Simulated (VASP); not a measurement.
# P (P2_12_12_1) in VASP: single point with PBE

Aim: the single point of P with PBE.

All numbers are computed with VASP 6.6.1; they aren't measurements. Logs are shortened: lines on timing, memory, paths and dates and some standing lists are left out, and cuts for length are marked.

## (1) The cell of the first run

Symmetry: P2_12_12_1, No. 19, orthorhombic system. The conventional cell has a = 3.523 Å, b = 4.902 Å, c = 5.114 Å, α = 90.00°, β = 90.00°, γ = 90.00°. Within 2.7 Å of P (site symmetry 1) lie 6 P at 2.03 to 2.37 Å. P (site symmetry 1) has 6 P at 2.03 to 2.30 Å within 2.7 Å.

The cell was generated, and may not be a known phase.

## (2) Single point, PBE

Contents of INCAR:

```
SYSTEM = P
ALGO = Normal ; EDIFF = 1E-6
ENCUT = 520 ; GGA = PE
ISIF = 2 ; ISMEAR = 0
LASPH = .True. ; LCHARG = .False.
LREAL = .False. ; LWAVE = .False.
NBANDS = 30 ; NELM = 60
PREC = Accurate ; SIGMA = 0.1
```

Contents of KPOINTS:

```
k-points
0
Gamma
  6 4 4
  0 0 0
```

Contents of POSCAR:

```
P
1.0
    3.5230942000      0.0000000000      0.0000000000
    0.0000000000      4.9020709300      0.0000000000
    0.0000000000      0.0000000000      5.1142146200
P
8
Direct
    0.7623660000      0.7745620000      0.1539499900
    0.2376340000      0.2745620000      0.3460500100
    0.2623660000      0.7254380000      0.8460500100
    0.7376340000      0.2254380000      0.6539499900
    0.9806770100      0.4010700000      0.9963309600
    0.0193229900      0.9010700000      0.5036690400
    0.4806770100      0.0989300000      0.0036690400
    0.5193229900      0.5989300000      0.4963309600
```

Potentials or basis: VASP PAW PBE potentials, release 64 (P).

Started as:

```bash
$ cat potpaw_PBE.64/P/POTCAR > POTCAR
$ mpirun -np 1 vasp_std > vasp.out
```

OUTCAR:

```text
SYSTEM = P
   EDIFF = 1E-6
   ENCUT = 520
   GGA = PE
   ISIF = 2
   ISMEAR = 0
   LASPH = .True.
   LREAL = .False.
   NELM = 60
   PREC = Accurate

 ion  position               nearest neighbor table
   1  0.762  0.775  0.154-   7 2.03   6 2.10   8 2.13   5 2.14   3 2.37   3 2.37
   2  0.238  0.275  0.346-   8 2.03   5 2.10   7 2.13   6 2.14   4 2.37   4 2.37
   3  0.262  0.725  0.846-   5 2.03   8 2.10   6 2.13   7 2.14   1 2.37   1 2.37
   4  0.738  0.225  0.654-   6 2.03   7 2.10   5 2.13   8 2.14   2 2.37   2 2.37
   5  0.981  0.401  0.996-   3 2.03   2 2.10   4 2.13   1 2.14   7 2.30   7 2.30
   6  0.019  0.901  0.504-   4 2.03   1 2.10   3 2.13   2 2.14   8 2.30   8 2.30
   7  0.481  0.099  0.004-   1 2.03   4 2.10   2 2.13   3 2.14   5 2.30   5 2.30
   8  0.519  0.599  0.496-   2 2.03   3 2.10   1 2.13   4 2.14   6 2.30   6 2.30

  LATTYP: Found a simple orthorhombic cell.
 ALAT       =     3.5230942000
 B/A-ratio  =     1.3914106895
 C/A-ratio  =     1.4516258521

  Lattice vectors:

 A1 = (   3.5230942000,   0.0000000000,   0.0000000000)
 A2 = (   0.0000000000,   4.9020709300,   0.0000000000)
 A3 = (   0.0000000000,   0.0000000000,   5.1142146200)

Analysis of symmetry for initial positions (statically):
=====================================================================
 Subroutine PRICEL returns:
 Original cell was already a primitive cell.

 Routine SETGRP: Setting up the symmetry group for a
 simple orthorhombic supercell.

 Subroutine GETGRP returns: Found  4 space group operations
 (whereof  1 operations were pure point group operations)
 out of a pool of  8 trial point group operations.

The static configuration has the point symmetry C_1 .
 The point group associated with its full space group is D_2 .

Analysis of symmetry for dynamics (positions and initial velocities):
=====================================================================
 Subroutine PRICEL returns:
 Original cell was already a primitive cell.

 Routine SETGRP: Setting up the symmetry group for a
 simple orthorhombic supercell.

 Subroutine GETGRP returns: Found  4 space group operations
 (whereof  1 operations were pure point group operations)
 out of a pool of  8 trial point group operations.

The dynamic configuration has the point symmetry C_1 .
 The point group associated with its full space group is D_2 .

 Subroutine INISYM returns: Found  4 space group operations
 (whereof  1 operations are pure point group operations),
 and found     1 'primitive' translations

----------------------------------------------------------------------------------------

                                     Primitive cell

  volume of cell :      88.3248

  direct lattice vectors                    reciprocal lattice vectors
     3.523094200  0.000000000  0.000000000     0.283841403  0.000000000  0.000000000
     0.000000000  4.902070930  0.000000000     0.000000000  0.203995416  0.000000000
     0.000000000  0.000000000  5.114214620     0.000000000  0.000000000  0.195533444

  length of vectors
     3.523094200  4.902070930  5.114214620     0.283841403  0.203995416  0.195533444

  position of ions in fractional coordinates (direct lattice)
     0.762366000  0.774562000  0.153949990
     0.237634000  0.274562000  0.346050010
     0.262366000  0.725438000  0.846050010
     0.737634000  0.225438000  0.653949990
     0.980677010  0.401070000  0.996330960
     0.019322990  0.901070000  0.503669040
     0.480677010  0.098930000  0.003669040
     0.519322990  0.598930000  0.496330960

  ion indices of the primitive-cell ions
   primitive index   ion index
                 1           1
                 2           2
                 3           3
                 4           4
                 5           5
                 6           6
                 7           7
                 8           8

----------------------------------------------------------------------------------------

 KPOINTS: k-points

Automatic generation of k-mesh.
 Grid dimensions read from file:
 generate k-points for:    6    4    4

 Generating k-lattice:

  Cartesian coordinates                     Fractional coordinates (reciprocal lattice)
     0.047306900  0.000000000  0.000000000     0.166666667  0.000000000  0.000000000
     0.000000000  0.050998854  0.000000000     0.000000000  0.250000000  0.000000000
     0.000000000  0.000000000  0.048883361     0.000000000  0.000000000  0.250000000

  Length of vectors
     0.047306900  0.050998854  0.048883361

  Shift w.r.t. Gamma in fractional coordinates (k-lattice)
     0.000000000  0.000000000  0.000000000

 Subroutine IBZKPT returns following result:
 ===========================================

 Found     36 irreducible k-points:

 Following reciprocal coordinates:
            Coordinates               Weight
  0.000000  0.000000  0.000000      1.000000
  0.166667  0.000000  0.000000      2.000000
  0.333333  0.000000  0.000000      2.000000
  0.500000  0.000000  0.000000      1.000000
  0.000000  0.250000  0.000000      2.000000
  0.166667  0.250000  0.000000      4.000000
[... 16 lines left out ...]
  0.333333  0.500000  0.250000      4.000000
  0.500000  0.500000  0.250000      2.000000
 [... further k-points ...]
   k-points           NKPTS =     36   k-points in BZ     NKDIM =     36   number of bands    NBANDS=     30
   number of dos      NEDOS =    301   number of ions     NIONS =      8
   total plane-waves  NPLWV =  40320
   dimension x,y,z NGX =    28 NGY =   36 NGZ =   40
   dimension x,y,z NGXF=    56 NGYF=   72 NGZF=   80
   ions per type =               8
   NGX,Y,Z   is equivalent  to a cutoff of  13.21, 12.21, 13.00 a.u.
   NGXF,Y,Z  is equivalent  to a cutoff of  26.42, 24.42, 26.01 a.u.
 SYSTEM =  P
   PREC   = accura    normal or accurate (medium, high low for compatibility)
   ISTART =      0    job   : 0-new  1-cont  2-samecut
   ICHARG =      2    charge: 1-file 2-atom 10-const
   ISPIN  =      1    spin polarized calculation?
   LNONCOLLINEAR =      F non collinear calculations
   LSORBIT =      F    spin-orbit coupling
   LASPH  =      T    aspherical Exc in radial PAW
   ENCUT  =  520.0 eV  38.22 Ry    6.18 a.u.   6.55  9.11  9.51*2*pi/ulx,y,z
   NELM   =     60;   NELMIN=  2; NELMDL= -5     # of ELM steps
   EDIFF  = 0.1E-05   stopping-criterion for ELM
   LREAL  =      F    real-space projection
   EDIFFG = 0.1E-04   stopping-criterion for IOM
   NSW    =      0    number of steps for IOM
   IBRION =     -1    ionic relax: 0-MD 1-quasi-New 2-CG
   NFREE  =      0    steps in history (QN), initial steepest desc. (CG)
   ISIF   =      2    stress and relaxation
   ISYM   =      2    0-nonsym 1-usesym 2-fastsym
   POTIM  = 0.5000    time-step for ionic-motion
   TEBEG  =    0.0;   TEEND  =   0.0 temperature during run
   PSTRESS=    0.0 pullay stress
   NELECT =      40.0000    total number of electrons
   NUPDOWN=      -1.0000    fix difference up-down
   EMIN   =  10.00;   EMAX   =-10.00  energy-range for DOS
   EFERMI =   0.00;   METHOD = LEGACY
   ISMEAR =     0;   SIGMA  =   0.10  broadening in eV -4-tet -1-fermi 0-gaus
   EFERMI_NEDOS =   21; number of points for ismear=-14 and -15
   IALGO  =     38    algorithm
   IMIX   =      4    mixing-type and parameters
     AMIX     =   0.40;   BMIX     =  1.00
     AMIX_MAG =   1.60;   BMIX_MAG =  1.00
  volume/ion in A,a.u.               =      11.04        74.51
  Fermi-wavevector in a.u.,A,eV,Ry     =   1.257189  2.375743 21.504336  1.580524
  Thomas-Fermi vector in A             =   2.390860
   LORBIT       =      0    0 simple, 1 ext, 2 COOP (PROOUT), +10 PAW based schemes
   GGA     = PE    functional components
   LHFCALC =     F    Hartree Fock is set to
   AEXX    =    0.0000 exact exchange contribution
   IVDW    =     0    specifies the selected vdW correction
   LEPSILON=     F    determine dielectric tensor
   LRPA    =     F    only Hartree local field effects (RPA)
 non-spin polarized calculation
 Gauss-broadening in eV      SIGMA  =   0.10
  energy-cutoff  :      520.00
  volume of cell :       88.32
 maximum number of plane-waves:      2422
 NGX is ok and might be reduce to    28

 number of electron      39.9999998 magnetization

 Free energy of the ion-electron system (eV)
  ---------------------------------------------------
  ext. energy  EPLUGINS =         0.00000000
  ---------------------------------------------------
  free energy    TOTEN  =       -31.87635362 eV

  energy without entropy =      -31.86161976  energy(sigma->0) =      -31.86898669

 E-fermi :  14.0639     XC(G=0): -12.4863

 val. band max:       14.0064630573   @ k =   0.0000   0.0000   0.2500
 cond. band min:      14.0827587580   @ k =   0.3333   0.2500   0.2500
 fundamental gap:      0.0762957008
 Fermi energy:        14.0639042617

 k-point     1 :       0.0000    0.0000    0.0000
  band No.  band energies     occupation
      1      -6.1041      2.00000
      2      -1.7019      2.00000
      3      -1.1101      2.00000
      4      -0.1474      2.00000
      5       0.0462      2.00000
      6       2.5380      2.00000
[... 22 lines left out ...]
     29      20.0348      0.00000
     30      20.5214      0.00000

 k-point     2 :       0.1667    0.0000    0.0000
  band No.  band energies     occupation
      1      -5.8064      2.00000
      2      -1.4393      2.00000
      3      -0.8589      2.00000
      4       0.0565      2.00000
      5       0.1666      2.00000
      6       0.7205      2.00000
[... 22 lines left out ...]
     29      20.7023      0.00000
     30      20.7917      0.00000

 k-point     3 :       0.3333    0.0000    0.0000
  band No.  band energies     occupation
      1      -4.9223      2.00000
      2      -1.5762      2.00000
      3      -0.7003      2.00000
      4      -0.1725      2.00000
      5       0.5285      2.00000
      6       0.6019      2.00000
[... 682 lines left out ...]
     29      19.6368      0.00000
     30      19.6368      0.00000

 k-point    24 :       0.5000    0.5000    0.2500
  band No.  band energies     occupation
      1      -2.1665      2.00000
      2      -2.1665      2.00000
      3      -1.9788      2.00000
      4      -1.9788      2.00000
      5       1.3619      2.00000
      6       1.3619      2.00000
[... 22 lines left out ...]
     29      21.6548      0.00000
     30      21.6716      0.00000

 [... further k-points ...]

------------------------ aborting loop because EDIFF is reached ----------------------------------------

  FORCE on cell =-STRESS in cart. coord.  units (eV):
  Direction    XX          YY          ZZ          XY          YZ          ZX
  --------------------------------------------------------------------------------------
  -------------------------------------------------------------------------------------
  Total       32.5703714     46.6477304     44.3099733      0.0000000      0.0000000      0.0000000
  in kB      590.8136191    846.1713275    803.7653404      0.0000000      0.0000000      0.0000000
  external PRESSURE =     746.9167623 kB  Pullay stress =       0.0000000 kB

 VOLUME and BASIS-vectors are now :
 -----------------------------------------------------------------------------
  energy-cutoff  :      520.00
  volume of cell :       88.32
      direct lattice vectors                 reciprocal lattice vectors
     3.523094200  0.000000000  0.000000000     0.283841403  0.000000000  0.000000000
     0.000000000  4.902070930  0.000000000     0.000000000  0.203995416  0.000000000
     0.000000000  0.000000000  5.114214620     0.000000000  0.000000000  0.195533444

 POSITION                                       TOTAL-FORCE (eV/Angst)
 -----------------------------------------------------------------------------------
      2.68589      3.79696      0.78733         0.459575     -0.648775     -0.696362
      0.83721      1.34592      1.76977        -0.459575     -0.648775      0.696362
      0.92434      3.55615      4.32688         0.459575      0.648775      0.696362
      2.59875      1.10511      3.34444        -0.459575      0.648775     -0.696362
      3.45502      1.96607      5.09545        -0.844240     -1.564708      0.101888
      0.06808      4.41711      2.57587         0.844240     -1.564708     -0.101888
      1.69347      0.48496      0.01876        -0.844240      1.564708     -0.101888
      1.82962      2.93600      2.53834         0.844240      1.564708      0.101888
 -----------------------------------------------------------------------------------
    total drift:                                0.000000     -0.000000     -0.000000

  FREE ENERGIE OF THE ION-ELECTRON SYSTEM (eV)
  ---------------------------------------------------
  free  energy   TOTEN  =       -31.8763536179 eV

  energy  without entropy=      -31.8616197626  energy(sigma->0) =      -31.86898669
```

Run time: 1.7 min. Hardware: 1 thread of Oxide Virtual Turin-like, shared host; peak memory 0.17 GiB.

What came out:

```
Free energy            : -31.8764 eV
Pressure               : 74.7 GPa
Largest force          : 1.781 eV/Å
Band gap on the k mesh : zero (bands 20 and 21 overlap by 3.38 eV)
```

Forces on the atoms (eV/Å):
```
P    0.460 -0.649 -0.696
P   -0.460 -0.649  0.696
P    0.460  0.649  0.696
P   -0.460  0.649 -0.696
P   -0.844 -1.565  0.102
P    0.844 -1.565 -0.102
P   -0.844  1.565 -0.102
P    0.844  1.565  0.102
```

Levels at points of the mesh, in eV from the Fermi level:
```csv
k point,band 16,band 17,band 18,band 19,band 20,band 21,band 22,band 23,band 24,band 25
"(0.00, 0.00, 0.00)",-2.05,-1.56,-1.54,-1.51,-1.51,-0.82,-0.29,0.08,1.14,1.26
"(0.50, 0.00, 0.00)",-6.22,-3.72,-3.72,1.70,1.70,4.26,4.26,5.16,5.16,5.63
"(0.00, 0.50, 0.00)",-3.34,-1.83,-1.83,-0.70,-0.70,-0.36,-0.36,-0.10,-0.10,2.62
"(0.50, 0.50, 0.00)",-3.92,-0.33,-0.33,0.18,0.18,1.18,1.18,1.34,1.34,4.01
"(0.00, 0.00, 0.50)",-3.24,-2.23,-2.23,-0.59,-0.59,-0.28,-0.28,0.09,0.09,2.81
"(0.50, 0.00, 0.50)",-4.99,-0.56,-0.56,-0.46,-0.46,1.09,1.09,1.17,1.17,4.98
"(0.00, 0.50, 0.50)",-5.95,-2.70,-2.70,-2.56,-2.56,2.51,2.51,2.86,2.86,3.78
"(0.50, 0.50, 0.50)",-3.21,-2.48,-2.48,-2.48,-2.48,-1.42,-1.42,-1.42,-1.42,5.95
```

Caveat: the stress differs along the axes, from 59 to 85 GPa; forces of over 1 eV/Å act on the atoms, so gaps and moduli don't describe the material at rest.

The gap in the log of VASP goes by the Fermi energy; the results here count the filled bands.